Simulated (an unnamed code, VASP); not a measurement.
# CdH2O2 in VASP and in the unnamed code

Contents of INCAR:

```
SYSTEM = CdH2O2
  ALGO = Normal
  EDIFF = 1E-6
  ENCUT = 520
  GGA = PS
  ISIF = 2
  ISMEAR = 0
  LASPH = .True.
  LCHARG = .False.
  LREAL = .False.
  LWAVE = .False.
  NBANDS = 21
  NELM = 80
  PREC = Accurate
  SIGMA = 0.05
```

File KPOINTS:

```
k-points
0
Gamma
  9 9 6
  0 0 0
```

Contents of POSCAR:

```
CdH2O2
1.0
    3.6209917437      0.0000000000      0.0000000000
   -1.8104958718      3.1358708369      0.0000000000
    0.0000000000      0.0000000000      4.6429792900
Cd H O
1 2 2
Direct
    0.0000000000      0.0000000000      0.0000000000
    0.6666666667      0.3333333333      0.5509607200
    0.3333333333      0.6666666667      0.4490392800
    0.6666666667      0.3333333333      0.7593720000
    0.3333333333      0.6666666667      0.2406280000
```

Input for the unnamed code:

```yaml
crystal:
  lattice:
    - [3.6209917437, 0.0, 0.0]
    - [-1.8104958718, 3.1358708369, 0.0]
    - [0.0, 0.0, 4.64297929]
  atoms:
    - { symbol: Cd, position: [0.0, 0.0, 0.0] }
    - { symbol: H, position: [0.6666666667, 0.3333333333, 0.55096072] }
    - { symbol: H, position: [0.3333333333, 0.6666666667, 0.44903928] }
    - { symbol: O, position: [0.6666666667, 0.3333333333, 0.759372] }
    - { symbol: O, position: [0.3333333333, 0.6666666667, 0.240628] }
basis:
  ecutwfc: 420
kpoints:
  mp_grid: { grid: [9, 9, 6] }
hamiltonian:
  xc: pbesol
scf:
  occupations: { method: gaussian, width: 0.05 }
output:
  forces: true
  stress: true
  eigenvalues: true
```

Change from the starting cell: strain +0.030 along x and y, +0.000 along z, atoms carried along.

Alike in both runs: task single point; functional PBEsol; k mesh 9 × 9 × 6; occupations gaussian, width 0.05 eV; no spin polarisation.

```csv
,VASP,unnamed code
version,VASP 6.6.1,unnamed code
potentials or method,"VASP PAW PBE potentials, release 64 (Cd, H, O)","scalar-relativistic, plane waves, PAW"
plane-wave cutoff (eV),520,420
valence electrons in the cell,26,34
```

|  | VASP | unnamed code | unnamed code less VASP |
| --- | --- | --- | --- |
| gap on the k mesh at the Fermi level (eV) | 1.47 | 1.48 | +0.010 |
| least direct gap on the mesh (eV) | 1.84 | 1.85 | +0.009 |
| pressure (GPa) | -4.5 | -5.1 | -0.59 |
| traceless stress, the component that is largest in VASP (GPa) | 4.35 | 3.90 | -0.447 |
| rms of the force components (eV/Å) | 0.449 | 0.396 | -0.0525 |

VASP's potentials were made for PBE, not for PBEsol. Atom by atom the forces differ by 0.062 eV/Å (rms over components). The functional is the same, so the differences come from potentials, cutoffs and numerics. VASP's potentials hold 26 valence electrons a cell and the unnamed code's 34, so a difference there can come from the potentials and not from the codes.
